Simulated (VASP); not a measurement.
# GdO (F-43m) in VASP: single point with PBE

Aim: the single point of GdO with PBE.

Everything below comes from runs of VASP 6.6.1. Logs are shortened: lines on timing, memory, paths and dates and some standing lists are left out, and cuts for length are marked.

**1. The cell of the first run**

Symmetry: F-43m, No. 216, cubic system. The conventional cell has a = 5.400 Å, b = 5.400 Å, c = 5.400 Å, α = 90.00°, β = 90.00°, γ = 90.00°. Within 3.1 Å of Gd (site symmetry -43m) lie 4 O at 2.34 Å. O (site symmetry -43m) has 4 Gd at 2.34 Å within 3.1 Å.

**2. Single point, PBE**

File INCAR:

```
  PREC = Accurate
  ENCUT = 600
  EDIFF = 1E-6
  ISMEAR = -1
  SIGMA = 0.1
  LREAL = F
  LASPH = T
  NELM = 200
  ALGO = Normal
  ISIF = 2
  LWAVE = F
  LCHARG = F
  GGA = PE
  NBANDS = 32
  GGA_COMPAT = F
  LMAXMIX = 6
```

File KPOINTS:

```
regular mesh
0
Gamma
  9 9 9
```

File POSCAR:

```
GdO
1.0
    0.0000000000      5.4000000000      5.4000000000
    2.7000000000      0.0000000000      2.7000000000
    2.7000000000      2.7000000000      0.0000000000
Gd O
2 2
Direct
    0.0000000000      0.0000000000      0.0000000000
    0.5000000000      0.0000000000      0.0000000000
    0.1250000000      0.2500000000      0.2500000000
    0.6250000000      0.2500000000      0.2500000000
```

Potentials or basis: VASP PAW PBE potentials, release 64 (Gd, O).

The run is started by

```sh
$ cat potpaw_PBE.64/Gd/POTCAR potpaw_PBE.64/O/POTCAR > POTCAR
$ mpirun -np 1 vasp_std > vasp.out
```

OUTCAR:

```text
PREC = Accurate
   ENCUT = 600
   EDIFF = 1E-6
   ISMEAR = -1
   LREAL = F
   LASPH = T
   NELM = 200
   ISIF = 2
   GGA = PE

 ion  position               nearest neighbor table
   1  0.000  0.000  0.000-   3 2.34   4 2.34   3 2.34   3 2.34
   2  0.500  0.000  0.000-   4 2.34   3 2.34   4 2.34   4 2.34
   3  0.125  0.250  0.250-   1 2.34   1 2.34   1 2.34   2 2.34
   4  0.625  0.250  0.250-   2 2.34   2 2.34   1 2.34   2 2.34

  LATTYP: Found a trigonal (rhomboedric) cell.
 ALAT       =     6.6136223055
 COS(alpha) =     0.8333333333

  Lattice vectors:

 A1 = (   2.7000000000,  -2.7000000000,  -5.4000000000)
 A2 = (   5.4000000000,  -2.7000000000,  -2.7000000000)
 A3 = (   2.7000000000,  -5.4000000000,  -2.7000000000)

Analysis of symmetry for initial positions (statically):
=====================================================================
 Subroutine PRICEL returns following result:

  LATTYP: Found a face centered cubic cell.
 ALAT       =     5.4000000000

  Lattice vectors:

 A1 = (   0.0000000000,   2.7000000000,   2.7000000000)
 A2 = (   2.7000000000,   0.0000000000,   2.7000000000)
 A3 = (   2.7000000000,   2.7000000000,   0.0000000000)

   2 primitive cells build up your supercell.

 Routine SETGRP: Setting up the symmetry group for a
 trigonal (rhombohedral) supercell.

 Subroutine GETGRP returns: Found  6 space group operations
 (whereof  6 operations were pure point group operations)
 out of a pool of 12 trial point group operations.

The static configuration has the point symmetry C_3v.

Analysis of symmetry for dynamics (positions and initial velocities):
=====================================================================
 Subroutine PRICEL returns following result:

  LATTYP: Found a face centered cubic cell.
 ALAT       =     5.4000000000

  Lattice vectors:

 A1 = (   0.0000000000,   2.7000000000,   2.7000000000)
 A2 = (   2.7000000000,   0.0000000000,   2.7000000000)
 A3 = (   2.7000000000,   2.7000000000,   0.0000000000)

   2 primitive cells build up your supercell.

 Routine SETGRP: Setting up the symmetry group for a
 trigonal (rhombohedral) supercell.

 Subroutine GETGRP returns: Found  6 space group operations
 (whereof  6 operations were pure point group operations)
 out of a pool of 12 trial point group operations.

The dynamic configuration has the point symmetry C_3v.

 Subroutine INISYM returns: Found  6 space group operations
 (whereof  6 operations are pure point group operations),
 and found     2 'primitive' translations

----------------------------------------------------------------------------------------

                                     Primitive cell

  volume of cell :      39.3660

  direct lattice vectors                    reciprocal lattice vectors
     0.000000000  2.700000000  2.700000000    -0.185185185  0.185185185  0.185185185
     2.700000000  0.000000000  2.700000000     0.185185185 -0.185185185  0.185185185
     2.700000000  2.700000000  0.000000000     0.185185185  0.185185185 -0.185185185

  length of vectors
     3.818376618  3.818376618  3.818376618     0.320750150  0.320750150  0.320750150

  position of ions in fractional coordinates (direct lattice)
     0.000000000  0.000000000  0.000000000
     0.250000000  0.250000000  0.250000000

  ion indices of the primitive-cell ions
   primitive index   ion index
                 1           1
                 2           3

----------------------------------------------------------------------------------------

 KPOINTS: regular mesh

Automatic generation of k-mesh.
 Grid dimensions read from file:
 generate k-points for:    9    9    9

 Generating k-lattice:

  Cartesian coordinates                     Fractional coordinates (reciprocal lattice)
    -0.010288066  0.010288066  0.010288066     0.111111111  0.000000000  0.000000000
     0.020576132 -0.020576132  0.020576132     0.000000000  0.111111111  0.000000000
     0.020576132  0.020576132 -0.020576132     0.000000000  0.000000000  0.111111111

  Length of vectors
     0.017819453  0.035638906  0.035638906

  Shift w.r.t. Gamma in fractional coordinates (k-lattice)
     0.000000000  0.000000000  0.000000000

 Subroutine IBZKPT returns following result:
 ===========================================

 Found     85 irreducible k-points:

 Following reciprocal coordinates:
            Coordinates               Weight
  0.000000  0.000000  0.000000      1.000000
  0.111111  0.000000  0.000000      2.000000
  0.222222  0.000000  0.000000      2.000000
  0.333333  0.000000  0.000000      2.000000
  0.444444  0.000000  0.000000      2.000000
  0.000000  0.111111  0.000000      6.000000
[... 16 lines left out ...]
 -0.111111  0.222222  0.000000      6.000000
  0.000000  0.333333  0.000000      6.000000
 [... further k-points ...]
   k-points           NKPTS =     85   k-points in BZ     NKDIM =     85   number of bands    NBANDS=     32
   number of dos      NEDOS =    301   number of ions     NIONS =      4
   total plane-waves  NPLWV =  65536
   dimension x,y,z NGX =    64 NGY =   32 NGZ =   32
   dimension x,y,z NGXF=   128 NGYF=   64 NGZF=   64
   ions per type =               2   2
   NGX,Y,Z   is equivalent  to a cutoff of  13.93, 13.93, 13.93 a.u.
   NGXF,Y,Z  is equivalent  to a cutoff of  27.86, 27.86, 27.86 a.u.
 SYSTEM =  unknown system
   PREC   = accura    normal or accurate (medium, high low for compatibility)
   ISTART =      0    job   : 0-new  1-cont  2-samecut
   ICHARG =      2    charge: 1-file 2-atom 10-const
   ISPIN  =      1    spin polarized calculation?
   LNONCOLLINEAR =      F non collinear calculations
   LSORBIT =      F    spin-orbit coupling
   LASPH  =      T    aspherical Exc in radial PAW
   ENCUT  =  600.0 eV  44.10 Ry    6.64 a.u.  15.25  7.63  7.63*2*pi/ulx,y,z
   NELM   =    200;   NELMIN=  2; NELMDL= -5     # of ELM steps
   EDIFF  = 0.1E-05   stopping-criterion for ELM
   LREAL  =      F    real-space projection
   EDIFFG = 0.1E-04   stopping-criterion for IOM
   NSW    =      0    number of steps for IOM
   IBRION =     -1    ionic relax: 0-MD 1-quasi-New 2-CG
   NFREE  =      0    steps in history (QN), initial steepest desc. (CG)
   ISIF   =      2    stress and relaxation
   ISYM   =      2    0-nonsym 1-usesym 2-fastsym
   POTIM  = 0.5000    time-step for ionic-motion
   TEBEG  =    0.0;   TEEND  =   0.0 temperature during run
   PSTRESS=    0.0 pullay stress
   NELECT =      48.0000    total number of electrons
   NUPDOWN=      -1.0000    fix difference up-down
   EMIN   =  10.00;   EMAX   =-10.00  energy-range for DOS
   EFERMI =   0.00;   METHOD = LEGACY
   ISMEAR =    -1;   SIGMA  =   0.10  broadening in eV -4-tet -1-fermi 0-gaus
   EFERMI_NEDOS =   21; number of points for ismear=-14 and -15
   IALGO  =     38    algorithm
   IMIX   =      4    mixing-type and parameters
     AMIX     =   0.40;   BMIX     =  1.00
     AMIX_MAG =   1.60;   BMIX_MAG =  1.00
  volume/ion in A,a.u.               =      19.68       132.83
  Fermi-wavevector in a.u.,A,eV,Ry     =   1.388156  2.623234 26.218100  1.926976
  Thomas-Fermi vector in A             =   2.512309
   LORBIT       =      0    0 simple, 1 ext, 2 COOP (PROOUT), +10 PAW based schemes
   GGA     = PE    functional components
   LHFCALC =     F    Hartree Fock is set to
   AEXX    =    0.0000 exact exchange contribution
   IVDW    =     0    specifies the selected vdW correction
   LEPSILON=     F    determine dielectric tensor
   LRPA    =     F    only Hartree local field effects (RPA)
 non-spin polarized calculation
  energy-cutoff  :      600.00
  volume of cell :       78.73
 maximum number of plane-waves:      2671
 NGX is ok and might be reduce to    64
   NGX = 31   NGY = 15   NGZ = 15

 number of electron      48.0000013 magnetization

 Free energy of the ion-electron system (eV)
  ---------------------------------------------------
  ext. energy  EPLUGINS =         0.00000000
  ---------------------------------------------------
  free energy    TOTEN  =       -30.72419763 eV

  energy without entropy =      -29.15093832  energy(sigma->0) =      -29.93756798

 E-fermi :   3.5065     XC(G=0): -10.0345

 val. band max:        3.5063605971   @ k =  -0.4444   0.3333   0.1111
 cond. band min:       3.5069106155   @ k =   0.3333  -0.4444   0.2222
 fundamental gap:      0.0005500184
 Fermi energy:         3.5064525544

 k-point     1 :       0.0000    0.0000    0.0000
  band No.  band energies     occupation
      1     -38.7659      2.00000
      2     -38.7165      2.00000
      3     -18.0792      2.00000
      4     -16.7222      2.00000
      5     -16.7222      2.00000
      6     -16.6246      2.00000
[... 24 lines left out ...]
     31       3.9556      0.02215
     32       5.3165      0.00000

 k-point     2 :       0.1111    0.0000    0.0000
  band No.  band energies     occupation
      1     -38.7644      2.00000
      2     -38.7180      2.00000
      3     -18.0505      2.00000
      4     -16.7194      2.00000
      5     -16.7194      2.00000
      6     -16.7128      2.00000
[... 24 lines left out ...]
     31       3.9842      0.01669
     32       5.3120      0.00000

 k-point     3 :       0.2222    0.0000    0.0000
  band No.  band energies     occupation
      1     -38.7601      2.00000
      2     -38.7223      2.00000
      3     -17.9656      2.00000
      4     -16.9213      2.00000
      5     -16.7110      2.00000
      6     -16.7110      2.00000
[... 24 lines left out ...]
     31       4.0784      0.00654
     32       5.2653      0.00000

 k-point     4 :       0.3333    0.0000    0.0000
  band No.  band energies     occupation
      1     -38.7536      2.00000
      2     -38.7289      2.00000
      3     -17.8277      2.00000
      4     -17.1713      2.00000
      5     -16.6982      2.00000
      6     -16.6982      2.00000
[... 24 lines left out ...]
     31       4.2588      0.00108
     32       5.1154      0.00000

 k-point     5 :       0.4444    0.0000    0.0000
  band No.  band energies     occupation
      1     -38.7456      2.00000
      2     -38.7370      2.00000
      3     -17.6426      2.00000
      4     -17.4193      2.00000
      5     -16.6824      2.00000
      6     -16.6824      2.00000
[... 584 lines left out ...]
     31       5.0804      0.00000
     32       5.0966      0.00000

 k-point    22 :      -0.2222    0.2222    0.0000
  band No.  band energies     occupation
      1     -38.7362      2.00000
      2     -38.7193      2.00000
      3     -17.9224      2.00000
      4     -17.6258      2.00000
      5     -16.8317      2.00000
      6     -16.7815      2.00000
[... 24 lines left out ...]
     31       4.8866      0.00000
     32       5.0393      0.00000

 k-point    23 :      -0.1111    0.2222    0.0000
  band No.  band energies     occupation
      1     -38.7417      2.00000
      2     -38.7137      2.00000
      3     -18.0131      2.00000
      4     -17.5135      2.00000
      5     -16.8778      2.00000
      6     -16.7876      2.00000
[... 24 lines left out ...]
     31       4.6786      0.00002
     32       4.9546      0.00000

 k-point    24 :       0.0000    0.3333    0.0000
  band No.  band energies     occupation
      1     -38.7289      2.00000
      2     -38.7043      2.00000
      3     -18.1404      2.00000
      4     -17.8278      2.00000
      5     -16.9339      2.00000
      6     -16.8377      2.00000
[... 24 lines left out ...]
     31       4.4234      0.00021
     32       5.1155      0.00000

 [... further k-points ...]
[... 5 lines left out ...]
  --------------------------------------------------------------------------------------
  -------------------------------------------------------------------------------------
  Total       -1.9696260     -1.9696260     -1.9696260      0.0042937     -0.0042937      0.0042937
  in kB      -40.0814163    -40.0814163    -40.0814163      0.0873755     -0.0873755      0.0873755
  external PRESSURE =     -40.0814163 kB  Pullay stress =       0.0000000 kB

 VOLUME and BASIS-vectors are now :
 -----------------------------------------------------------------------------
  energy-cutoff  :      600.00
  volume of cell :       78.73
      direct lattice vectors                 reciprocal lattice vectors
     0.000000000  5.400000000  5.400000000    -0.092592593  0.092592593  0.092592593
     2.700000000  0.000000000  2.700000000     0.185185185 -0.185185185  0.185185185
     2.700000000  2.700000000  0.000000000     0.185185185  0.185185185 -0.185185185

 POSITION                                       TOTAL-FORCE (eV/Angst)
 -----------------------------------------------------------------------------------
      0.00000      0.00000      0.00000        -0.000154      0.000154      0.000154
      0.00000      2.70000      2.70000        -0.000154      0.000154      0.000154
      1.35000      1.35000      1.35000         0.000154     -0.000154     -0.000154
      1.35000      4.05000      4.05000         0.000154     -0.000154     -0.000154
 -----------------------------------------------------------------------------------
    total drift:                                0.000009     -0.000010     -0.000010

  FREE ENERGIE OF THE ION-ELECTRON SYSTEM (eV)
  ---------------------------------------------------
  free  energy   TOTEN  =       -30.7241976310 eV

  energy  without entropy=      -29.1509383194  energy(sigma->0) =      -29.93756798
```

Run time: 19 min. Hardware: 1 thread of AMD EPYC 7R13, shared host; peak memory 0.4 GiB.

What came out:

- Free energy: -30.7242 eV
- Pressure: -4.0 GPa
- Band gap on the k mesh: zero (band 24 reaches 3.48 eV, above the bottom of band 25 at 3.46 eV)

Levels at points of the mesh, in eV from the Fermi level:
| k point | band 21 | band 22 | band 23 | band 24 | band 25 | band 26 | band 27 | band 28 | band 29 | band 30 |
| --- | --- | --- | --- | --- | --- | --- | --- | --- | --- | --- |
| (0.00, 0.00, 0.00) | -0.06 | -0.06 | -0.03 | -0.03 | 0.02 | 0.02 | 0.08 | 0.08 | 0.08 | 0.09 |

Caveat: spin-orbit coupling is left out, which moves the levels of the heavy elements; the run has no spin polarisation; without U or exact exchange the f levels are misplaced, which can close gaps and shift moments and volumes.
